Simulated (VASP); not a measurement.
Here is a VASP 6.6.1 calculation.

File INCAR:

```
PREC = Accurate ; ENCUT = 400
EDIFF = 1E-6 ; ISMEAR = 0
SIGMA = 0.02 ; LREAL = F
LASPH = T ; NELM = 120
ALGO = Normal ; ISIF = 2
LWAVE = F ; LCHARG = F
LDIPOL = T ; IDIPOL = 3
DIPOL = 0.5 0.5 0.500 ; GGA = PE
IVDW = 12 ; NBANDS = 19
GGA_COMPAT = F ; NELMDL = -8
```

Contents of KPOINTS:

```
Automatic mesh
0
Gamma
  9 9 1
```

POSCAR

```
ZrS2
1.0
    3.6490000000      0.0000000000      0.0000000000
   -1.8245000000      3.1601266984      0.0000000000
    0.0000000000      0.0000000000     32.0000000000
Zr S
1 2
Direct
    0.0000000000      0.0000000000      0.5000000000
    0.3333333333      0.6666666667      0.5465781250
    0.6666666667      0.3333333333      0.4534218750
```

Potentials or basis: VASP PAW PBE potentials, release 64 (Zr_sv, S).

Command:

```console
$ cat potpaw_PBE.64/Zr_sv/POTCAR potpaw_PBE.64/S/POTCAR > POTCAR
$ mpirun -np 1 vasp_std > vasp.out
```

Task: Predict the band gap on the k mesh.

Result: 1.03 eV (least direct gap 1.67 eV).

Task: Predict the largest force.

Result: 0.350 eV/Å.

Task: Estimate the dispersion energy per atom.

Result: -0.244 eV.

Forces in eV/Å, atoms in the order of the input:
```
Zr   0.000  0.000  0.000
S    0.000  0.000 -0.350
S    0.000  0.000  0.350
```

Run time: the PBE+D3(BJ) single point behind this (3 atoms in its input) needed 78 s on one MPI rank of Intel Xeon 8481C. The host was shared with other jobs.
